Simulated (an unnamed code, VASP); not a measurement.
One calculation of Cd2SnO3, two programs

```
Cd Sn O
1.0
     2.61562   -4.38265    0.00000
     2.61562    4.38265    0.00000
     0.00000    0.00000    4.10779
Cd Sn O
2 1 3
Cartesian
  1.3078 2.1913 2.0539
  1.3078 -2.1913 2.0539
  2.6156 0.0000 0.0000
  2.6156 2.9791 0.0000
  2.6156 -2.9791 0.0000
  0.0000 0.0000 2.0539
```

Change from the starting cell: species swapped into the CeGa2Cu3 type (Cmmm, No. 65).

Alike in both runs: task single point; functional PBE; k mesh 4 × 4 × 4; occupations gaussian, width 0.1 eV; no spin polarisation.

```csv
,VASP,unnamed code
version,VASP 6.6.1,unnamed code
potentials or method,"VASP PAW PBE potentials, release 64 (Cd, Sn_d, O)","scalar-relativistic, plane waves, PAW"
plane-wave cutoff (eV),520,420
valence electrons in the cell,56,72
```

|  | VASP | unnamed code | unnamed code less VASP |
| --- | --- | --- | --- |
| gap on the k mesh at the Fermi level (eV) | none | none | - |
| pressure (GPa) | -3.1 | -3.6 | -0.50 |
| traceless stress, the component that is largest in VASP (GPa) | 3.30 | 3.06 | -0.245 |
| rms of the force components (eV/Å) | 0.436 | 0.446 | +0.0102 |

Atom by atom the forces differ by 0.010 eV/Å (rms over components). A gap of «none» marks a metal or a gap that the smearing closes. With one functional, cell and mesh, what is left measures potentials, basis and numerics. VASP's potentials hold 56 valence electrons a cell and the unnamed code's 72, so a difference there can come from the potentials and not from the codes.

The k mesh is coarse, so the values compare programs but aren't converged.

Run times:

- unnamed code: 4.2 s of wall time on 1 thread of an Intel Xeon at 2.7 GHz, started by `dft run input.yaml --threads 1 --pin off --max-ram 2560MiB --backend cpu --events-out ev --progress --plain --runs-dir out`.

Each run was timed once on a shared host, so it is rough. A run may also have computed things that aren't shown. The unnamed code was a development build. These times show the scale of the cost.
